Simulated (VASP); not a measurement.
A run of VASP 6.6.1 is set up as follows.

INCAR

```
PREC = Accurate
ENCUT = 500
EDIFF = 1E-6
ISMEAR = 0
SIGMA = 0.1
LREAL = False
LASPH = True
NELM = 120
ALGO = Normal
ISIF = 2
LWAVE = False
LCHARG = False
GGA = PE
IVDW = 12
NBANDS = 25
GGA_COMPAT = False
```

KPOINTS

```
regular mesh
0
Gamma
  12 12 6
```

Contents of POSCAR:

```
B2Pt
1.0
    3.0292881564      0.0000000000      0.0000000000
   -1.5146440782      2.6234404988      0.0000000000
    0.0000000000      0.0000000000      7.2154297856
B Pt
4 2
Direct
    0.3333333333      0.6666666667      0.8906377901
    0.0000000000      0.0000000000      0.3353067518
    0.0000000000      0.0000000000      0.8353067518
    0.6666666667      0.3333333333      0.3906377901
    0.6666666667      0.3333333333      0.0975685281
    0.3333333333      0.6666666667      0.5975685281
```

Potentials or basis: VASP PAW PBE potentials, release 64 (B, Pt).

The run is started by

```console
$ cat potpaw_PBE.64/B/POTCAR potpaw_PBE.64/Pt/POTCAR > POTCAR
$ mpirun -np 1 vasp_std > vasp.out
```

(1) Estimate the pressure.

(2) Predict the dispersion energy per atom.

## Answers

(1) -0.1 GPa.

(2) -0.404 eV.

Cost: the PBE+D3(BJ) single point behind this (6 atoms in its input) took 2.5 min (wall time) on one MPI rank of Intel Xeon (Emerald Rapids). The host was shared, so the time is rough.
